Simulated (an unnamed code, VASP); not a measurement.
Hf2S in VASP and in the unnamed code

```
Hf S
1.0
     3.38143    0.00000    0.00000
    -1.69071    2.92840    0.00000
     0.00000    0.00000   11.74095
Hf S
4 2
Cartesian
  1.6907 0.9761 10.5637
  0.0000 1.9523 4.6932
  1.6907 0.9761 7.0477
  0.0000 1.9523 1.1773
  0.0000 0.0000 8.8057
  0.0000 0.0000 2.9352
```

Alike in both runs: task single point; functional r2SCAN; k mesh 12 × 12 × 4; occupations gaussian, width 0.1 eV; no spin polarisation.

|  | VASP | unnamed code |
| --- | --- | --- |
| version | VASP 6.6.1 | unnamed code |
| potentials or method | VASP PAW PBE potentials, release 64 (Hf_pv, S) | scalar-relativistic, plane waves, PAW |
| plane-wave cutoff (eV) | 520 | 500 |
| valence electrons in the cell | 52 | 116 |

VASP gave:

* gap on the k mesh at the Fermi level (eV): none
* pressure (GPa): -0.9
* traceless stress, the component that is largest in VASP (GPa): -0.10
* rms of the force components (eV/Å): 0.005

Q: Estimate the unnamed code's values.

A: gap on the k mesh at the Fermi level (eV): none; pressure (GPa): 0.0; traceless stress, the component that is largest in VASP (GPa): 0.00; rms of the force components (eV/Å): 0.000.

VASP's potentials were made for PBE, not for r2SCAN. Atom by atom the forces differ by 0.005 eV/Å (rms over components). A gap of «none» marks a metal or a gap that the smearing closes. VASP's potentials hold 52 valence electrons a cell and the unnamed code's 116, so a difference there can come from the potentials and not from the codes.

Spin-orbit coupling is off throughout.

Cost of the runs:

|  | VASP | unnamed code |
| --- | --- | --- |
| wall time | not given | 234 s |
| run on | 1 core | 1 thread |
| processor | Intel Xeon Platinum 8488C (Sapphire Rapids) | Intel Xeon at 2.7 GHz |
| launch command | `mpirun -np 1 vasp_std > vasp.out` | `dft run input.yaml --threads 1 --pin off --max-ram 2560MiB --backend cpu --events-out ev --progress --plain --runs-dir out` |

Each run was timed once on a shared host, so it is rough. A run may also have computed things that aren't shown. The unnamed code was a development build.
